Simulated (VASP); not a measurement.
A run of VASP 6.6.1 is set up as follows.

The input POSCAR:

```
Na
1.0
    0.0000000000      1.4727474140      1.4727474140
    1.4727474140      0.0000000000      1.4727474140
    1.4727474140      1.4727474140      0.0000000000
Na
1
Direct
    0.0000000000      0.0000000000      0.0000000000
```

The input INCAR.step1:

```
SYSTEM = Na
PREC     = Accurate       ! precision mode
ENCUT    = 550            ! plane-wave cutoff, eV
ISMEAR   = 0              ! smearing method
SIGMA    = 0.1            ! smearing width, eV
LREAL    = .False.        ! projectors in reciprocal space
LASPH    = .True.         ! aspherical terms in the spheres
NELM     = 120            ! most SCF steps
NBANDS   = 10             ! bands
GGA      = PE             ! functional
ALGO     = Normal         ! electronic algorithm
EDIFF    = 1E-5           ! SCF threshold, eV
LWAVE    = .True.         ! write WAVECAR
LCHARG   = .False.        ! write CHGCAR
GGA_COMPAT= .False.
```

File INCAR.step2:

```
SYSTEM = Na
PREC     = Accurate       ! precision mode
ENCUT    = 550            ! plane-wave cutoff, eV
EDIFF    = 1E-6           ! SCF threshold, eV
ISMEAR   = 0              ! smearing method
SIGMA    = 0.1            ! smearing width, eV
LREAL    = .False.        ! projectors in reciprocal space
LASPH    = .True.         ! aspherical terms in the spheres
NELM     = 120            ! most SCF steps
ALGO     = Normal         ! electronic algorithm
ISIF     = 2              ! what is computed and relaxed
LWAVE    = .False.        ! write WAVECAR
LCHARG   = .True.         ! write CHGCAR
METAGGA  = R2SCAN         ! meta-GGA
LMIXTAU  = .True.       
LUSE_VDW = .True.       
IVDW_NL  = 2            
BPARAM   = 11.95        
CPARAM   = 0.0093       
LELF     = .True.         ! ELF
LVHAR    = .True.       
NBANDS   = 10             ! bands
ISTART   = 1            
GGA_COMPAT= .False.
```

File KPOINTS:

```
regular mesh
0
Gamma
  22 22 22
  0 0 0
```

Potentials or basis: VASP PAW PBE potentials, release 64 (Na_pv).

Launch:

```sh
$ cat potpaw_PBE.64/Na_pv/POTCAR > POTCAR
$ cp INCAR.step1 INCAR
$ mpirun -np 1 vasp_std > vasp.out
$ cp INCAR.step2 INCAR
$ mpirun -np 1 vasp_std > vasp.out
```

What does it give for the band gap on the k mesh?

Zero (an odd number of electrons rules out a gap without spin polarisation).

Estimate the pressure.

398.7 GPa.

Caveat: atoms lie so close that the PAW spheres overlap strongly, which falsifies energies and pressures; the cell stands under pressure; the PAW data sets were made with another functional, which shifts forces and pressure a little.

The VASP run behind this took 47 s of wall time on one MPI rank of Intel Xeon (Emerald Rapids). The host was shared with other jobs, which can slow a run.
